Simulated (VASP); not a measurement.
# MgSnO2 (P1) in VASP: single point with PBE

Aim: the single point of MgSnO2 with PBE.

Everything below comes from runs of VASP 6.6.1. Logs are shortened: lines on timing, memory, paths and dates and some standing lists are left out, and cuts for length are marked.

## (1) The cell of the first run

The typed cell holds 8 atoms: a = 3.808 Å, b = 3.984 Å, c = 9.561 Å, α = 89.99°, β = 90.22°, γ = 90.01°.

## (2) Single point, PBE

INCAR

```
SYSTEM = MgSnO2
  PREC = Accurate
  ENCUT = 520
  EDIFF = 1E-6
  ISMEAR = 0
  SIGMA = 0.1
  LREAL = .FALSE.
  LASPH = .TRUE.
  NELM = 100
  ALGO = Normal
  ISIF = 2
  LWAVE = .FALSE.
  LCHARG = .TRUE.
  GGA = PE
  LELF = .TRUE.
  LVHAR = .TRUE.
  NBANDS = 38
```

KPOINTS

```
regular mesh
0
G
  4 4 2
  0 0 0
```

POSCAR

```
MgSnO2
1.0
    3.8084703327     -0.0012437173     -0.0083353381
    0.0003759452      3.9840284389      0.0003935894
   -0.0161422146      0.0005412366      9.5612122876
Mg Sn O
2 2 4
Direct
    0.0002896394      0.4999963900      0.4767273286
    0.5006691708     -0.0000192538      0.5229581806
    0.0006795915      0.4999549009      0.1207338625
    0.4983622787      0.0000813418      0.8794461722
    0.5009242979      0.4999785507      0.5425825368
    0.0000495736     -0.0000038319      0.4574752963
    0.4994766483      0.4999806794     -0.0045176846
   -0.0004512003      0.0000312228      0.0045943075
```

Potentials or basis: VASP PAW PBE potentials, release 64 (Mg, Sn_d, O).

Command:

```bash
$ cat potpaw_PBE.64/Mg/POTCAR potpaw_PBE.64/Sn_d/POTCAR potpaw_PBE.64/O/POTCAR > POTCAR
$ mpirun -np 1 vasp_std > vasp.out
```

OUTCAR:

```text
SYSTEM = MgSnO2
   PREC = Accurate
   ENCUT = 520
   EDIFF = 1E-6
   ISMEAR = 0
   LREAL = .FALSE.
   LASPH = .TRUE.
   NELM = 100
   ISIF = 2
   GGA = PE

 ion  position               nearest neighbor table
   1  0.000  0.500  0.477-   6 2.00   6 2.00   5 2.01   5 2.01   2 2.79   2 2.79   2 2.79   2 2.79
                             3 3.40
   2  0.501  1.000  0.523-   5 2.00   5 2.00   6 2.00   6 2.00   1 2.79   1 2.79   1 2.79   1 2.79
                             4 3.41
   3  0.001  0.500  0.121-   7 2.25   7 2.25   8 2.28   8 2.28   1 3.40   4 3.59   4 3.59   4 3.59
                             4 3.59
   4  0.498  0.000  0.879-   8 2.25   8 2.25   7 2.28   7 2.28   2 3.41   3 3.59   3 3.59   3 3.59
                             3 3.59
   5  0.501  0.500  0.543-   2 2.00   2 2.00   1 2.01   1 2.01
   6  0.000  1.000  0.457-   1 2.00   1 2.00   2 2.00   2 2.00
   7  0.499  0.500  0.995-   3 2.25   3 2.25   4 2.28   4 2.28
   8  1.000  0.000  0.005-   4 2.25   4 2.25   3 2.28   3 2.28

  LATTYP: Found a triclinic cell.
 ALAT       =     3.8084796573
 B/A-ratio  =     3.2037053022
 C/A-ratio  =     1.0460941989
 COS(alpha) =     0.0000234436
 COS(beta)  =     0.0002324187
 COS(gamma) =     0.6212390727

  Lattice vectors:

 A1 = (   3.8084703327,  -0.0012437173,  -0.0083353381)
 A2 = (   7.6007984508,  -0.0019461980,   9.5445416114)
 A3 = (  -0.0003759452,  -3.9840284389,  -0.0003935894)

Analysis of symmetry for initial positions (statically):
=====================================================================
 Subroutine PRICEL returns:
 Original cell was already a primitive cell.

 Routine SETGRP: Setting up the symmetry group for a
 triclinic supercell.

 Subroutine GETGRP returns: Found  1 space group operations
 (whereof  1 operations were pure point group operations)
 out of a pool of  2 trial point group operations.

The static configuration has the point symmetry C_1 .

Analysis of symmetry for dynamics (positions and initial velocities):
=====================================================================
 Subroutine PRICEL returns:
 Original cell was already a primitive cell.

 Routine SETGRP: Setting up the symmetry group for a
 triclinic supercell.

 Subroutine GETGRP returns: Found  1 space group operations
 (whereof  1 operations were pure point group operations)
 out of a pool of  2 trial point group operations.

The dynamic configuration has the point symmetry C_1 .

 Subroutine INISYM returns: Found  1 space group operations
 (whereof  1 operations are pure point group operations),
 and found     1 'primitive' translations

----------------------------------------------------------------------------------------

                                     Primitive cell

  volume of cell :     145.0723

  direct lattice vectors                    reciprocal lattice vectors
     3.808470333 -0.001243717 -0.008335338     0.262573573 -0.000024821  0.000443305
     0.000375945  3.984028439  0.000393589     0.000081938  0.251002218 -0.000014070
    -0.016142215  0.000541237  9.561212288     0.000228905 -0.000010354  0.104589635

  length of vectors
     3.808479657  3.984028476  9.561225929     0.262573949  0.251002232  0.104589886

  position of ions in fractional coordinates (direct lattice)
     0.000289639  0.499996390  0.476727329
     0.500669171  0.999980746  0.522958181
     0.000679592  0.499954901  0.120733863
     0.498362279  0.000081342  0.879446172
     0.500924298  0.499978551  0.542582537
     0.000049574  0.999996168  0.457475296
     0.499476648  0.499980679  0.995482315
     0.999548800  0.000031223  0.004594307

  ion indices of the primitive-cell ions
   primitive index   ion index
                 1           1
                 2           2
                 3           3
                 4           4
                 5           5
                 6           6
                 7           7
                 8           8

----------------------------------------------------------------------------------------

 KPOINTS: regular mesh

Automatic generation of k-mesh.
 Grid dimensions read from file:
 generate k-points for:    4    4    2

 Generating k-lattice:

  Cartesian coordinates                     Fractional coordinates (reciprocal lattice)
     0.065643393 -0.000006205  0.000110826     0.250000000 -0.000000000  0.000000000
     0.000020485  0.062750554 -0.000003518     0.000000000  0.250000000 -0.000000000
     0.000114452 -0.000005177  0.052294817    -0.000000000  0.000000000  0.500000000

  Length of vectors
     0.065643487  0.062750558  0.052294943

  Shift w.r.t. Gamma in fractional coordinates (k-lattice)
     0.000000000  0.000000000  0.000000000

 Subroutine IBZKPT returns following result:
 ===========================================

 Found     20 irreducible k-points:

 Following reciprocal coordinates:
            Coordinates               Weight
  0.000000  0.000000  0.000000      1.000000
  0.250000 -0.000000  0.000000      2.000000
  0.500000 -0.000000  0.000000      1.000000
 -0.000000  0.250000  0.000000      2.000000
  0.250000  0.250000  0.000000      2.000000
  0.500000  0.250000  0.000000      2.000000
[... 12 lines left out ...]
  0.250000  0.500000  0.500000      2.000000
  0.500000  0.500000  0.500000      1.000000
   k-points           NKPTS =     20   k-points in BZ     NKDIM =     20   number of bands    NBANDS=     38
   number of dos      NEDOS =    301   number of ions     NIONS =      8
   total plane-waves  NPLWV =  60480
   dimension x,y,z NGX =    28 NGY =   30 NGZ =   72
   dimension x,y,z NGXF=    56 NGYF=   60 NGZF=  144
   ions per type =               2   2   4
   NGX,Y,Z   is equivalent  to a cutoff of  12.22, 12.52, 12.52 a.u.
   NGXF,Y,Z  is equivalent  to a cutoff of  24.44, 25.04, 25.04 a.u.
 SYSTEM =  MgSnO2
   PREC   = accura    normal or accurate (medium, high low for compatibility)
   ISTART =      0    job   : 0-new  1-cont  2-samecut
   ICHARG =      2    charge: 1-file 2-atom 10-const
   ISPIN  =      1    spin polarized calculation?
   LNONCOLLINEAR =      F non collinear calculations
   LSORBIT =      F    spin-orbit coupling
   LASPH  =      T    aspherical Exc in radial PAW
   ENCUT  =  520.0 eV  38.22 Ry    6.18 a.u.   7.08  7.41 17.78*2*pi/ulx,y,z
   NELM   =    100;   NELMIN=  2; NELMDL= -5     # of ELM steps
   EDIFF  = 0.1E-05   stopping-criterion for ELM
   LREAL  =      F    real-space projection
   EDIFFG = 0.1E-04   stopping-criterion for IOM
   NSW    =      0    number of steps for IOM
   IBRION =     -1    ionic relax: 0-MD 1-quasi-New 2-CG
   NFREE  =      0    steps in history (QN), initial steepest desc. (CG)
   ISIF   =      2    stress and relaxation
   ISYM   =      2    0-nonsym 1-usesym 2-fastsym
   POTIM  = 0.5000    time-step for ionic-motion
   TEBEG  =    0.0;   TEEND  =   0.0 temperature during run
   PSTRESS=    0.0 pullay stress
   NELECT =      56.0000    total number of electrons
   NUPDOWN=      -1.0000    fix difference up-down
   EMIN   =  10.00;   EMAX   =-10.00  energy-range for DOS
   EFERMI =   0.00;   METHOD = LEGACY
   ISMEAR =     0;   SIGMA  =   0.10  broadening in eV -4-tet -1-fermi 0-gaus
   EFERMI_NEDOS =   21; number of points for ismear=-14 and -15
   IALGO  =     38    algorithm
   IMIX   =      4    mixing-type and parameters
     AMIX     =   0.40;   BMIX     =  1.00
     AMIX_MAG =   1.60;   BMIX_MAG =  1.00
  volume/ion in A,a.u.               =      18.13       122.37
  Fermi-wavevector in a.u.,A,eV,Ry     =   1.191999  2.252552 19.332010  1.420863
  Thomas-Fermi vector in A             =   2.328048
   LORBIT       =      0    0 simple, 1 ext, 2 COOP (PROOUT), +10 PAW based schemes
   GGA     = PE    functional components
   LHFCALC =     F    Hartree Fock is set to
   AEXX    =    0.0000 exact exchange contribution
   IVDW    =     0    specifies the selected vdW correction
   LEPSILON=     F    determine dielectric tensor
   LRPA    =     F    only Hartree local field effects (RPA)
 non-spin polarized calculation
 Gauss-broadening in eV      SIGMA  =   0.10
  energy-cutoff  :      520.00
  volume of cell :      145.07
 maximum number of plane-waves:      3932
   NGX = 15   NGY = 15   NGZ = 35

 number of electron      55.9999984 magnetization

 Free energy of the ion-electron system (eV)
  ---------------------------------------------------
  ext. energy  EPLUGINS =         0.00000000
  ---------------------------------------------------
  free energy    TOTEN  =       -44.95730727 eV

  energy without entropy =      -44.95730727  energy(sigma->0) =      -44.95730727

 E-fermi :   3.2091     XC(G=0):  -8.8048

 val. band max:        2.7014023305   @ k =   0.2500  -0.0000   0.0000
 cond. band min:       4.6438355680   @ k =   0.0000   0.0000   0.0000
 fundamental gap:      1.9424332375
 Fermi energy:         3.2090996677

 k-point     1 :       0.0000    0.0000    0.0000
  band No.  band energies     occupation
      1     -18.3401      2.00000
      2     -17.9985      2.00000
      3     -17.9787      2.00000
      4     -17.9765      2.00000
      5     -17.9616      2.00000
      6     -17.9440      2.00000
[... 30 lines left out ...]
     37      10.7465      0.00000
     38      11.1392      0.00000

 k-point     2 :       0.2500   -0.0000    0.0000
  band No.  band energies     occupation
      1     -18.3170      2.00000
      2     -18.0675      2.00000
      3     -17.9816      2.00000
      4     -17.9732      2.00000
      5     -17.9710      2.00000
      6     -17.9670      2.00000
[... 30 lines left out ...]
     37      11.1845      0.00000
     38      11.5846      0.00000
[... 695 lines left out ...]
     37      10.7745      0.00000
     38      10.7754      0.00000

 k-point    20 :       0.5000    0.5000    0.5000
  band No.  band energies     occupation
      1     -18.2672      2.00000
      2     -18.2666      2.00000
      3     -17.9783      2.00000
      4     -17.9727      2.00000
      5     -17.9469      2.00000
      6     -17.9408      2.00000
[... 30 lines left out ...]
     37      11.1358      0.00000
     38      11.1487      0.00000

------------------------ aborting loop because EDIFF is reached ----------------------------------------

  FORCE on cell =-STRESS in cart. coord.  units (eV):
  Direction    XX          YY          ZZ          XY          YZ          ZX
  --------------------------------------------------------------------------------------
  -------------------------------------------------------------------------------------
  Total       -0.1978963     -0.1415560      0.0163026      0.0193304     -0.0005946      0.0044634
  in kB       -2.1855663     -1.5633443      0.1800459      0.2134845     -0.0065670      0.0492933
  external PRESSURE =      -1.1896216 kB  Pullay stress =       0.0000000 kB

 VOLUME and BASIS-vectors are now :
 -----------------------------------------------------------------------------
  energy-cutoff  :      520.00
  volume of cell :      145.07
      direct lattice vectors                 reciprocal lattice vectors
     3.808470333 -0.001243717 -0.008335338     0.262573573 -0.000024821  0.000443305
     0.000375945  3.984028439  0.000393589     0.000081938  0.251002218 -0.000014070
    -0.016142215  0.000541237  9.561212288     0.000228905 -0.000010354  0.104589635

 POSITION                                       TOTAL-FORCE (eV/Angst)
 -----------------------------------------------------------------------------------
     -0.00640      1.99226      4.55829        -0.000061     -0.000202      0.014194
      1.89872      3.98361      4.99633         0.000006      0.000103      0.008273
      0.00083      1.99190      1.15455         0.000362      0.000249      0.079803
      1.88380      0.00018      8.40442        -0.000476     -0.000489     -0.098592
      1.89918      1.99160      5.18377         0.001222     -0.000371     -0.020564
     -0.00682      3.98426      4.37441        -0.001175      0.000503     -0.000770
      1.88636      1.99185      9.51405        -0.000658      0.001000      0.001527
      3.80668     -0.00112      0.03560         0.000780     -0.000793      0.016129
 -----------------------------------------------------------------------------------
    total drift:                               -0.000147      0.000000      0.000000

  FREE ENERGIE OF THE ION-ELECTRON SYSTEM (eV)
  ---------------------------------------------------
  free  energy   TOTEN  =       -44.9573072675 eV

  energy  without entropy=      -44.9573072675  energy(sigma->0) =      -44.95730727
```

It took 3.1 min on 1 thread of Intel Xeon 8259CL, shared host; peak memory 0.28 GiB.

Results:

- Free energy: -44.9573 eV
- Pressure: -0.1 GPa
- Largest force: 0.099 eV/Å
- Band gap on the k mesh: 1.94 eV (least direct gap 1.96 eV)

Forces on the atoms (eV/Å):
```
Mg   0.000  0.000  0.014
Mg   0.000  0.000  0.008
Sn   0.000  0.000  0.080
Sn   0.000  0.000 -0.099
O    0.001  0.000 -0.021
O   -0.001  0.001 -0.001
O   -0.001  0.001  0.002
O    0.001 -0.001  0.016
```

Stress tensor (GPa, compression positive):
```
-0.22  0.02  0.00
 0.02 -0.16  0.00
 0.00  0.00  0.02
```

Caveat: spin-orbit coupling is left out, which moves the levels of the heavy elements. A k mesh can miss the band edges.
